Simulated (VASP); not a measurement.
## Ga3As2P: single point with PBE

Crystal: Ga3As2P.

```
CELL_PARAMETERS angstrom
4.00495 0.00000 0.00000
-2.00247 3.46838 0.00000
0.00000 0.00000 9.81517
ATOMIC_POSITIONS crystal
Ga 0.00000 0.00000 0.99342
Ga 0.33333 0.66667 0.67337
Ga 0.66667 0.33333 0.33351
P 0.33333 0.66667 0.91666
As 0.66667 0.33333 0.58627
As 0.00000 0.00000 0.24676
```

- Program: VASP 6.6.1
- Task: single point
- Functional: PBE
- Potentials or basis: VASP PAW PBE potentials, release 64 (Ga_d, P, As)
- Cutoff: 400 eV
- k mesh: 12 × 12 × 4
- Occupations: gaussian, width 0.02 eV
- Spin: no spin polarisation
- Dipole correction: no
- k mesh for the DOS: 18 × 18 × 6
- Occupations for the DOS: tetrahedron
- Further INCAR settings: ALGO = Normal; EDIFF = 1e-06

```
Valence electrons inside the program's atomic spheres : Ga 11.61, 11.66, 11.65; P 2.50; As 2.82
```

Levels at points of the mesh, in eV from the valence-band top:
```
           k point  band 25  band 26  band 27  band 28  band 29  band 30
(0.00, 0.00, 0.00)    -0.10     0.00     0.00     0.52     1.08     1.40
(0.50, 0.00, 0.00)    -2.52    -1.71    -1.48     1.50     1.61     2.24
(0.00, 0.00, 0.50)    -0.50    -0.23    -0.23     0.95     1.56     1.76
(0.50, 0.00, 0.50)    -2.17    -1.16    -1.12     1.00     1.71     2.04
```

Wall time 13 min on 1 thread of Intel(R) Xeon(R) Platinum 8175M CPU @ 2.50GHz (Skylake/Cascade Lake) (shared host), peak memory 0.61 GiB.
